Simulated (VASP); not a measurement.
# Cu (Fm-3m) in VASP: single point with LDA

Aim: the single point of Cu with LDA.

Program: VASP 6.6.1. These are calculated values, not measurements. Logs are shortened: lines on timing, memory, paths and dates and some standing lists are left out, and cuts for length are marked.

## Step 1: The cell of the first run

Symmetry: Fm-3m, No. 225, cubic system. Conventional cell: a = 3.518 Å, b = 3.518 Å, c = 3.518 Å, α = 90.00°, β = 90.00°, γ = 90.00°. Within 3.3 Å of Cu (site symmetry m-3m) lie 12 Cu at 2.49 Å.

## Step 2: Single point, LDA

File INCAR:

```
SYSTEM = Cu
PREC = Accurate ; ENCUT = 600
EDIFF = 1E-6 ; ISMEAR = 0
SIGMA = 0.1 ; LREAL = .False.
LASPH = .True. ; NELM = 120
ALGO = Normal ; ISIF = 2
LWAVE = .False. ; LCHARG = .True.
LELF = .True. ; LVHAR = .True.
NBANDS = 12 ; GGA_COMPAT = .False.
```

File KPOINTS:

```
regular mesh
0
Gamma
  20 20 20
  0 0 0
```

File POSCAR:

```
Cu
1.0
    0.0000000000      1.7589678676      1.7589678676
    1.7589678676      0.0000000000      1.7589678676
    1.7589678676      1.7589678676      0.0000000000
Cu
1
Direct
    0.0000000000      0.0000000000      0.0000000000
```

Potentials or basis: VASP PAW LDA potentials, release 64 (Cu).

Command:

```
cat potpaw_LDA.64/Cu/POTCAR > POTCAR
mpirun -np 1 vasp_std > vasp.out
```

OUTCAR:

```text
SYSTEM = Cu
   PREC = Accurate
   ENCUT = 600
   EDIFF = 1E-6
   ISMEAR = 0
   LREAL = .False.
   LASPH = .True.
   NELM = 120
   ISIF = 2

 ion  position               nearest neighbor table
   1  0.000  0.000  0.000-

  LATTYP: Found a face centered cubic cell.
 ALAT       =     3.5179357352

  Lattice vectors:

 A1 = (   0.0000000000,   1.7589678676,   1.7589678676)
 A2 = (   1.7589678676,   0.0000000000,   1.7589678676)
 A3 = (   1.7589678676,   1.7589678676,   0.0000000000)

Analysis of symmetry for initial positions (statically):
=====================================================================
 Subroutine PRICEL returns:
 Original cell was already a primitive cell.

 Routine SETGRP: Setting up the symmetry group for a
 face centered cubic supercell.

 Subroutine GETGRP returns: Found 48 space group operations
 (whereof 48 operations were pure point group operations)
 out of a pool of 48 trial point group operations.

The static configuration has the point symmetry O_h .

Analysis of symmetry for dynamics (positions and initial velocities):
=====================================================================
 Subroutine PRICEL returns:
 Original cell was already a primitive cell.

 Routine SETGRP: Setting up the symmetry group for a
 face centered cubic supercell.

 Subroutine GETGRP returns: Found 48 space group operations
 (whereof 48 operations were pure point group operations)
 out of a pool of 48 trial point group operations.

The dynamic configuration has the point symmetry O_h .

 Subroutine INISYM returns: Found 48 space group operations
 (whereof 48 operations are pure point group operations),
 and found     1 'primitive' translations

----------------------------------------------------------------------------------------

                                     Primitive cell

  volume of cell :      10.8844

  direct lattice vectors                    reciprocal lattice vectors
     0.000000000  1.758967868  1.758967868    -0.284257609  0.284257609  0.284257609
     1.758967868  0.000000000  1.758967868     0.284257609 -0.284257609  0.284257609
     1.758967868  1.758967868  0.000000000     0.284257609  0.284257609 -0.284257609

  length of vectors
     2.487556214  2.487556214  2.487556214     0.492348621  0.492348621  0.492348621

  position of ions in fractional coordinates (direct lattice)
     0.000000000  0.000000000  0.000000000

  ion indices of the primitive-cell ions
   primitive index   ion index
                 1           1

----------------------------------------------------------------------------------------

 KPOINTS: regular mesh

Automatic generation of k-mesh.
 Grid dimensions read from file:
 generate k-points for:   20   20   20

 Generating k-lattice:

  Cartesian coordinates                     Fractional coordinates (reciprocal lattice)
    -0.014212880  0.014212880  0.014212880     0.050000000  0.000000000  0.000000000
     0.014212880 -0.014212880  0.014212880     0.000000000  0.050000000  0.000000000
     0.014212880  0.014212880 -0.014212880     0.000000000  0.000000000  0.050000000

  Length of vectors
     0.024617431  0.024617431  0.024617431

  Shift w.r.t. Gamma in fractional coordinates (k-lattice)
     0.000000000  0.000000000  0.000000000

 Subroutine IBZKPT returns following result:
 ===========================================

 Found    256 irreducible k-points:

 Following reciprocal coordinates:
            Coordinates               Weight
  0.000000  0.000000  0.000000      1.000000
  0.050000  0.000000  0.000000      8.000000
  0.100000  0.000000  0.000000      8.000000
  0.150000  0.000000  0.000000      8.000000
  0.200000  0.000000  0.000000      8.000000
  0.250000  0.000000  0.000000      8.000000
[... 16 lines left out ...]
 -0.400000  0.050000  0.000000     24.000000
 -0.350000  0.050000  0.000000     24.000000
 [... further k-points ...]
   k-points           NKPTS =    256   k-points in BZ     NKDIM =    256   number of bands    NBANDS=     12
   number of dos      NEDOS =    301   number of ions     NIONS =      1
   total plane-waves  NPLWV =   8000
   dimension x,y,z NGX =    20 NGY =   20 NGZ =   20
   dimension x,y,z NGXF=    40 NGYF=   40 NGZF=   40
   ions per type =               1
   NGX,Y,Z   is equivalent  to a cutoff of  13.37, 13.37, 13.37 a.u.
   NGXF,Y,Z  is equivalent  to a cutoff of  26.73, 26.73, 26.73 a.u.
 SYSTEM =  Cu
   PREC   = accura    normal or accurate (medium, high low for compatibility)
   ISTART =      0    job   : 0-new  1-cont  2-samecut
   ICHARG =      2    charge: 1-file 2-atom 10-const
   ISPIN  =      1    spin polarized calculation?
   LNONCOLLINEAR =      F non collinear calculations
   LSORBIT =      F    spin-orbit coupling
   LASPH  =      T    aspherical Exc in radial PAW
   ENCUT  =  600.0 eV  44.10 Ry    6.64 a.u.   4.97  4.97  4.97*2*pi/ulx,y,z
   NELM   =    120;   NELMIN=  2; NELMDL= -5     # of ELM steps
   EDIFF  = 0.1E-05   stopping-criterion for ELM
   LREAL  =      F    real-space projection
   EDIFFG = 0.1E-04   stopping-criterion for IOM
   NSW    =      0    number of steps for IOM
   IBRION =     -1    ionic relax: 0-MD 1-quasi-New 2-CG
   NFREE  =      0    steps in history (QN), initial steepest desc. (CG)
   ISIF   =      2    stress and relaxation
   ISYM   =      2    0-nonsym 1-usesym 2-fastsym
   POTIM  = 0.5000    time-step for ionic-motion
   TEBEG  =    0.0;   TEEND  =   0.0 temperature during run
   PSTRESS=    0.0 pullay stress
   NELECT =      11.0000    total number of electrons
   NUPDOWN=      -1.0000    fix difference up-down
   EMIN   =  10.00;   EMAX   =-10.00  energy-range for DOS
   EFERMI =   0.00;   METHOD = LEGACY
   ISMEAR =     0;   SIGMA  =   0.10  broadening in eV -4-tet -1-fermi 0-gaus
   EFERMI_NEDOS =   21; number of points for ismear=-14 and -15
   IALGO  =     38    algorithm
   IMIX   =      4    mixing-type and parameters
     AMIX     =   0.40;   BMIX     =  1.00
     AMIX_MAG =   1.60;   BMIX_MAG =  1.00
  volume/ion in A,a.u.               =      10.88        73.45
  Fermi-wavevector in a.u.,A,eV,Ry     =   1.642875  3.104583 36.722639  2.699038
  Thomas-Fermi vector in A             =   2.733104
   LORBIT       =      0    0 simple, 1 ext, 2 COOP (PROOUT), +10 PAW based schemes
   GGA     = CA    functional components
   LHFCALC =     F    Hartree Fock is set to
   AEXX    =    0.0000 exact exchange contribution
   IVDW    =     0    specifies the selected vdW correction
   LEPSILON=     F    determine dielectric tensor
   LRPA    =     F    only Hartree local field effects (RPA)
 non-spin polarized calculation
 Gauss-broadening in eV      SIGMA  =   0.10
  energy-cutoff  :      600.00
  volume of cell :       10.88
 maximum number of plane-waves:       380
   NGX =  9   NGY =  9   NGZ =  9

 number of electron      10.9999998 magnetization

 Free energy of the ion-electron system (eV)
  ---------------------------------------------------
  ext. energy  EPLUGINS =         0.00000000
  ---------------------------------------------------
  free energy    TOTEN  =        -4.70904734 eV

  energy without entropy =       -4.70779779  energy(sigma->0) =       -4.70842257

 E-fermi :   8.3825     XC(G=0): -13.5866

 val. band max:        8.3262960026   @ k =   0.4500   0.3000   0.0000
 cond. band min:       8.3932711778   @ k =   0.5000   0.2500   0.1000
 fundamental gap:      0.0669751752
 Fermi energy:         8.3824894554

 k-point     1 :       0.0000    0.0000    0.0000
  band No.  band energies     occupation
      1      -1.5799      2.00000
      2       5.0722      2.00000
      3       5.0722      2.00000
      4       5.0722      2.00000
      5       6.0229      2.00000
      6       6.0229      2.00000
      7      31.7310      0.00000
      8      34.8549      0.00000
      9      34.8549      0.00000
     10      34.8549      0.00000
     11      37.4738      0.00000
     12      37.4738      0.00000

 k-point     2 :       0.0500    0.0000    0.0000
  band No.  band energies     occupation
      1      -1.4832      2.00000
      2       5.0498      2.00000
      3       5.0921      2.00000
      4       5.0921      2.00000
      5       6.0148      2.00000
      6       6.0148      2.00000
      7      31.2995      0.00000
      8      33.5296      0.00000
      9      34.5506      0.00000
     10      34.5506      0.00000
     11      37.9070      0.00000
     12      37.9070      0.00000

 k-point     3 :       0.1000    0.0000    0.0000
  band No.  band energies     occupation
      1      -1.1958      2.00000
      2       4.9877      2.00000
      3       5.1453      2.00000
      4       5.1453      2.00000
      5       5.9963      2.00000
      6       5.9963      2.00000
      7      29.3953      0.00000
      8      32.6808      0.00000
      9      33.9547      0.00000
     10      33.9547      0.00000
     11      38.8481      0.00000
     12      38.8481      0.00000

 k-point     4 :       0.1500    0.0000    0.0000
  band No.  band energies     occupation
      1      -0.7275      2.00000
      2       4.9016      2.00000
      3       5.2112      2.00000
      4       5.2112      2.00000
      5       5.9871      2.00000
      6       5.9871      2.00000
      7      26.7849      0.00000
      8      32.4001      0.00000
      9      33.3551      0.00000
     10      33.3551      0.00000
     11      39.3188      0.00000
     12      39.7141      0.00000

 k-point     5 :       0.2000    0.0000    0.0000
  band No.  band energies     occupation
      1      -0.0979      2.00000
      2       4.8188      2.00000
      3       5.2556      2.00000
      4       5.2556      2.00000
      5       6.0187      2.00000
      6       6.0187      2.00000
      7      24.1236      0.00000
      8      32.1064      0.00000
      9      32.8342      0.00000
     10      32.8342      0.00000
     11      39.3385      0.00000
     12      39.3781      0.00000
[... 228 lines left out ...]
      1       2.8558      2.00000
      2       5.0030      2.00000
      3       5.0737      2.00000
      4       6.2394      2.00000
      5       6.6694      2.00000
      6       7.6315      2.00000
      7      12.6640      0.00000
      8      29.5403      0.00000
      9      30.8152      0.00000
     10      30.9891      0.00000
     11      35.5828      0.00000
     12      35.7726      0.00000

 k-point    22 :      -0.4500    0.0500    0.0000
  band No.  band energies     occupation
      1       2.8400      2.00000
      2       5.0120      2.00000
      3       5.0743      2.00000
      4       6.2154      2.00000
      5       6.6269      2.00000
      6       7.5167      2.00000
      7      12.8997      0.00000
      8      29.3090      0.00000
      9      30.9279      0.00000
     10      31.3368      0.00000
     11      35.1912      0.00000
     12      36.0436      0.00000

 k-point    23 :      -0.4000    0.0500    0.0000
  band No.  band energies     occupation
      1       2.7070      2.00000
      2       5.0485      2.00000
      3       5.1016      2.00000
      4       5.8663      2.00000
      5       6.5247      2.00000
      6       7.0155      2.00000
      7      14.2609      0.00000
      8      29.1570      0.00000
      9      31.1227      0.00000
     10      32.0216      0.00000
     11      35.0008      0.00000
     12      36.4419      0.00000

 k-point    24 :      -0.3500    0.0500    0.0000
  band No.  band energies     occupation
      1       2.3702      2.00000
      2       5.1058      2.00000
      3       5.1516      2.00000
      4       5.2914      2.00000
      5       6.3768      2.00000
      6       6.6933      2.00000
      7      16.1737      0.00000
      8      29.1248      0.00000
      9      31.5143      0.00000
     10      32.7977      0.00000
     11      35.0703      0.00000
     12      36.9183      0.00000

 [... further k-points ...]

------------------------ aborting loop because EDIFF is reached ----------------------------------------

  FORCE on cell =-STRESS in cart. coord.  units (eV):
  Direction    XX          YY          ZZ          XY          YZ          ZX
  --------------------------------------------------------------------------------------
  -------------------------------------------------------------------------------------
  Total        0.0668359      0.0668359      0.0668359     -0.0000000      0.0000000     -0.0000000
  in kB        9.8382279      9.8382279      9.8382279     -0.0000000      0.0000000     -0.0000000
  external PRESSURE =       9.8382279 kB  Pullay stress =       0.0000000 kB

 VOLUME and BASIS-vectors are now :
 -----------------------------------------------------------------------------
  energy-cutoff  :      600.00
  volume of cell :       10.88
      direct lattice vectors                 reciprocal lattice vectors
     0.000000000  1.758967868  1.758967868    -0.284257609  0.284257609  0.284257609
     1.758967868  0.000000000  1.758967868     0.284257609 -0.284257609  0.284257609
     1.758967868  1.758967868  0.000000000     0.284257609  0.284257609 -0.284257609

 POSITION                                       TOTAL-FORCE (eV/Angst)
 -----------------------------------------------------------------------------------
      0.00000      0.00000      0.00000        -0.000000      0.000000     -0.000000
 -----------------------------------------------------------------------------------
    total drift:                                0.000000      0.000000      0.000000

  FREE ENERGIE OF THE ION-ELECTRON SYSTEM (eV)
  ---------------------------------------------------
  free  energy   TOTEN  =        -4.7090473440 eV

  energy  without entropy=       -4.7077977878  energy(sigma->0) =       -4.70842257
```

Wall time 20 s (1 thread of Intel Xeon (Emerald Rapids), shared host); peak memory 0.15 GiB.

What came out:

```
Free energy            : -4.7090 eV
Pressure               : 1.0 GPa
Band gap on the k mesh : zero (an odd number of electrons rules out a gap without spin polarisation)
```

Levels at points of the mesh, in eV from the Fermi level:
| k point | band 2 | band 3 | band 4 | band 5 | band 6 | band 7 | band 8 | band 9 | band 10 | band 11 |
| --- | --- | --- | --- | --- | --- | --- | --- | --- | --- | --- |
| (0.00, 0.00, 0.00) | -3.31 | -3.31 | -3.31 | -2.36 | -2.36 | 23.35 | 26.47 | 26.47 | 26.47 | 29.09 |
| (0.50, 0.00, 0.00) | -3.34 | -3.34 | -1.72 | -1.72 | -1.20 | 4.18 | 21.83 | 23.23 | 23.23 | 26.30 |
| (0.50, 0.50, 0.00) | -4.89 | -1.73 | -1.56 | -1.56 | 1.45 | 7.73 | 13.67 | 13.67 | 18.52 | 21.68 |

The gap in the log of VASP goes by the Fermi energy; the results here count the filled bands.